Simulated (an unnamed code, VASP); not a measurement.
**HfB2: VASP beside the unnamed code**

```
CELL_PARAMETERS angstrom
3.10369 0.00000 0.00000
-1.55184 2.68787 0.00000
0.00000 0.00000 3.42105
ATOMIC_POSITIONS crystal
Hf 0.00000 0.00000 0.00000
B 0.33333 0.66667 0.50000
B 0.66667 0.33333 0.50000
```

Alike in both runs: functional LDA; k mesh 15 × 15 × 10; occupations fermi-dirac, width 0.15 eV; no spin polarisation.

The unnamed code relaxed the structure, and its values are those at the end. VASP's run is a single point on that final structure, the one shown.

|  | VASP | unnamed code |
| --- | --- | --- |
| version | VASP 6.6.1 | unnamed code |
| potentials or method | VASP PAW LDA potentials, release 64 (Hf_pv, B), cutoff 500 eV | scalar-relativistic, plane waves, PAW |
| valence electrons in the cell | 16 | 32 |

VASP gave:

| Item | Value |
| --- | --- |
| gap on the k mesh at the Fermi level (eV) | none |
| pressure (GPa) | 0.7 |

Which values does the unnamed code return?

gap on the k mesh at the Fermi level (eV): none; pressure (GPa): 0.0.

LDA's correlation is that of Perdew and Zunger in VASP and of Perdew and Wang (1992) in the unnamed code. A gap of «none» marks a metal or a gap that the smearing closes. VASP's potentials hold 16 valence electrons a cell and the unnamed code's 32, so a difference there can come from the potentials and not from the codes.

Spin-orbit coupling is off throughout.

Cost of the runs:

- unnamed code: 7.7 s of wall time on 4 threads of an Intel Xeon Platinum 8488C (Sapphire Rapids), started by `dft run input.yaml --threads 4 --pin off --max-ram 10240MiB --backend cpu --events-out ev --progress --plain --runs-dir out`.

Each time is that of a single run on a host shared with other jobs, which can slow it. The unnamed code's time covers its whole relaxation, of 4 steps. The unnamed code was a development build. These times show the scale of the cost.
